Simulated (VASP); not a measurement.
A run of VASP 6.6.1 is set up as follows.

File INCAR:

```
PREC = Accurate
ENCUT = 520
EDIFF = 1E-6
ISMEAR = 0
SIGMA = 0.1
LREAL = False
LASPH = True
NELM = 60
ALGO = Normal
ISIF = 2
LWAVE = False
LCHARG = True
GGA = PE
LELF = True
LVHAR = True
NBANDS = 26
```

File KPOINTS:

```
Automatic mesh
0
Gamma
  4 4 4
```

File POSCAR:

```
InGaP2
1.0
    3.9036196700      0.0000000000      0.0000000000
    0.0000000000      3.9036196700      0.0000000000
    0.0000000000      0.0000000000      5.5205518700
In Ga P
1 1 2
Direct
    0.5000000000      0.5000000000      0.5000000000
    0.0000000000      0.0000000000      0.0000000000
    0.5000000000      0.0000000000      0.7500000000
    0.0000000000      0.5000000000      0.2500000000
```

Potentials or basis: VASP PAW PBE potentials, release 64 (In_d, Ga_d, P).

The run is started by

```console
$ cat potpaw_PBE.64/In_d/POTCAR potpaw_PBE.64/Ga_d/POTCAR potpaw_PBE.64/P/POTCAR > POTCAR
$ mpirun -np 1 vasp_std > vasp.out
```

Q: Estimate the band gap on the k mesh.

A: 1.29 eV, indirect (least direct gap 1.40 eV).

Q: Predict the largest force.

A: 1.985 eV/Å.

Forces on the atoms (eV/Å):
```
In   0.000  0.000  0.000
Ga   0.000  0.000  0.000
P    0.000  0.000  1.985
P    0.000  0.000 -1.985
```

Caveat: spin-orbit coupling is left out, which moves the levels of the heavy elements; forces of over 1 eV/Å act on the atoms, so gaps and moduli don't describe the material at rest. A k mesh can miss the band edges.

Timing: the PBE single point behind this (4 atoms in its input) took 21 s of wall time on one MPI rank of Intel Xeon 6975P-C (Granite Rapids). The host was shared with other jobs, which can slow a run.
